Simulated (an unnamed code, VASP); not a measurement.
# BeGeSb2 in VASP and in the unnamed code

```
Be Sb Ge
1.0
     4.17452    0.00000    0.00000
     0.00000    4.17452    0.00000
     0.00000    0.00000    5.83469
Be Sb Ge
1 2 1
Direct
  0.00000 0.00000 0.00000
  0.00000 0.50000 0.21944
  0.50000 0.00000 0.78056
  0.50000 0.50000 0.50000
```

Alike in both runs: task single point; functional r2SCAN; k mesh 4 × 4 × 4; occupations fermi-dirac, width 0.02 eV; no spin polarisation.

|  | VASP | unnamed code |
| --- | --- | --- |
| version | VASP 6.6.1 | unnamed code |
| potentials or method | VASP PAW PBE potentials, release 64 (Be, Sb, Ge_d) | plane waves, PAW |
| plane-wave cutoff (eV) | 520 | 500 |
| valence electrons in the cell | 26 | 46 |

VASP gave:

* pressure (GPa): 0.3
* rms of the force components (eV/Å): 0.021

Question: What did the unnamed code give for the same quantities?

Answer: Pressure (GPa): 0.0; rms of the force components (eV/Å): 0.018.

VASP's potentials were made for PBE, not for r2SCAN. The functional is the same, so the differences come from potentials, cutoffs and numerics. VASP's potentials hold 26 valence electrons a cell and the unnamed code's 46, so a difference there can come from the potentials and not from the codes.

The k mesh is coarse, so the values compare programs but aren't converged. Spin-orbit coupling is off throughout.

Cost of the runs:

- unnamed code: 4.4 s of wall time on 4 threads of an Arm Neoverse V1, started by `dft run input.yaml --threads 4 --pin off --max-ram 3686MiB --backend cpu --events-out ev --progress --plain --runs-dir out`.

Each run was timed once on a host shared with other jobs, which can slow it. A time includes anything else that the run computed. The unnamed code was a development build.
